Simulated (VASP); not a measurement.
Here is a VASP 6.6.1 calculation.

File INCAR:

```
SYSTEM = Bi
PREC = Accurate
ENCUT = 520
EDIFF = 1E-6
ISMEAR = -1
SIGMA = 0.05
LREAL = .FALSE.
LASPH = .TRUE.
NELM = 80
ALGO = Fast
ISIF = 2
LWAVE = .FALSE.
LCHARG = .TRUE.
GGA = CA
LELF = .TRUE.
LVHAR = .TRUE.
NBANDS = 38
```

The input KPOINTS:

```
Automatic mesh
0
G
  7 7 7
  0 0 0
```

The input POSCAR:

```
Bi
1.0
   -4.5083040308      4.5083040308      2.0928144856
    4.5083040308     -4.5083040308      2.0928144856
    4.5083040308      4.5083040308     -2.0928144856
Bi
4
Direct
    0.1456555000      0.3543445000      0.5000000000
    0.8543445000      0.6456555000      0.5000000000
    0.6456555000      0.1456555000      0.7913110000
    0.3543445000      0.8543445000      0.2086890000
```

Potentials or basis: VASP PAW LDA potentials, release 64 (Bi_d).

Run with:

```console
$ cat potpaw_LDA.64/Bi_d/POTCAR > POTCAR
$ mpirun -np 1 vasp_std > vasp.out
```

(1) Predict the band gap on the k mesh.

(2) Estimate the largest force.

(3) Estimate the pressure.

Answers

(1) zero (bands 30 and 31 overlap by 1.36 eV).

(2) 0.255 eV/Å.

(3) -3.9 GPa.

Caveat: the cell stands under tension; spin-orbit coupling is left out, which moves the levels of the heavy elements.

The LDA single point behind this (4 atoms in its input) needed 6 min (wall time) on one MPI rank of AMD EPYC 9R14 (Zen 4). The host was shared with other jobs.
